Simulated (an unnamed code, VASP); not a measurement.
## Two plane-wave programs on HfO2

POSCAR

```
HfO2
1.0
    0.0000000000      2.5575000000      2.5575000000
    2.5575000000      0.0000000000      2.5575000000
    2.5575000000      2.5575000000      0.0000000000
Hf O
1 2
Direct
    0.0000000000      0.0000000000      0.0000000000
    0.0740469208      0.2500000000      0.2500000000
    0.7500000000      0.7500000000      0.7500000000
```

Contents of INCAR.step1:

```
  PREC = Accurate
  ENCUT = 520
  ISMEAR = 0
  SIGMA = 0.05
  LREAL = False
  LASPH = True
  NELM = 60
  NBANDS = 18
  GGA = PE
  ALGO = Normal
  EDIFF = 1E-4
  LWAVE = True
  LCHARG = False
```

INCAR.step2

```
  PREC = Accurate
  ENCUT = 520
  EDIFF = 1E-6
  ISMEAR = 0
  SIGMA = 0.05
  LREAL = False
  LASPH = True
  NELM = 60
  ALGO = Normal
  ISIF = 2
  LWAVE = False
  LCHARG = True
  METAGGA = R2SCAN
  LMIXTAU = True
  LELF = True
  LVHAR = True
  NBANDS = 18
  ISTART = 1
```

The input KPOINTS:

```
regular mesh
0
Gamma
  8 8 8
```

Input for the unnamed code:

```yaml
crystal:
  lattice:
    - [0.0, 2.5575, 2.5575]
    - [2.5575, 0.0, 2.5575]
    - [2.5575, 2.5575, 0.0]
  atoms:
    - { symbol: Hf, position: [0.0, 0.0, 0.0] }
    - { symbol: O, position: [0.0740469208, 0.25, 0.25] }
    - { symbol: O, position: [0.75, 0.75, 0.75] }
basis:
  ecutwfc: 500
kpoints:
  mp_grid: { grid: [8, 8, 8] }
hamiltonian:
  xc: r2scan
scf:
  occupations: { method: gaussian, width: 0.05 }
output:
  forces: true
  stress: true
  eigenvalues: true
```

Alike in both runs: task single point; functional r2SCAN; k mesh 8 × 8 × 8; occupations gaussian, width 0.05 eV; no spin polarisation.

|  | VASP | unnamed code |
| --- | --- | --- |
| version | VASP 6.6.1 | unnamed code |
| potentials or method | VASP PAW PBE potentials, release 64 (Hf_pv, O) | scalar-relativistic, plane waves, PAW |
| plane-wave cutoff (eV) | 520 | 500 |
| valence electrons in the cell | 22 | 38 |

|  | VASP | unnamed code | unnamed code less VASP |
| --- | --- | --- | --- |
| gap on the k mesh at the Fermi level (eV) | 3.97 | 3.97 | +0.004 |
| least direct gap on the mesh (eV) | 4.26 | 4.28 | +0.017 |
| pressure (GPa) | 23.9 | 26.6 | +2.69 |
| traceless stress, the component that is largest in VASP (GPa) | 24.18 | 24.66 | +0.488 |
| rms of the force components (eV/Å) | 4.844 | 4.826 | -0.0184 |

VASP's potentials were made for PBE, not for r2SCAN. Atom by atom the forces differ by 0.034 eV/Å (rms over components). VASP's potentials hold 22 valence electrons a cell and the unnamed code's 38, so a difference there can come from the potentials and not from the codes.

Spin-orbit coupling is off throughout.

How long it took:

- unnamed code: 44 s of wall time on 1 thread of an Intel Xeon at 2.5 GHz (Skylake/Cascade Lake), started by `dft run input.yaml --threads 1 --pin off --max-ram 2560MiB --backend cpu --events-out ev --progress --plain --runs-dir out`.

Each run was timed once on a host shared with other jobs, which can slow it. A time includes anything else that the run computed. The unnamed code was a development build.
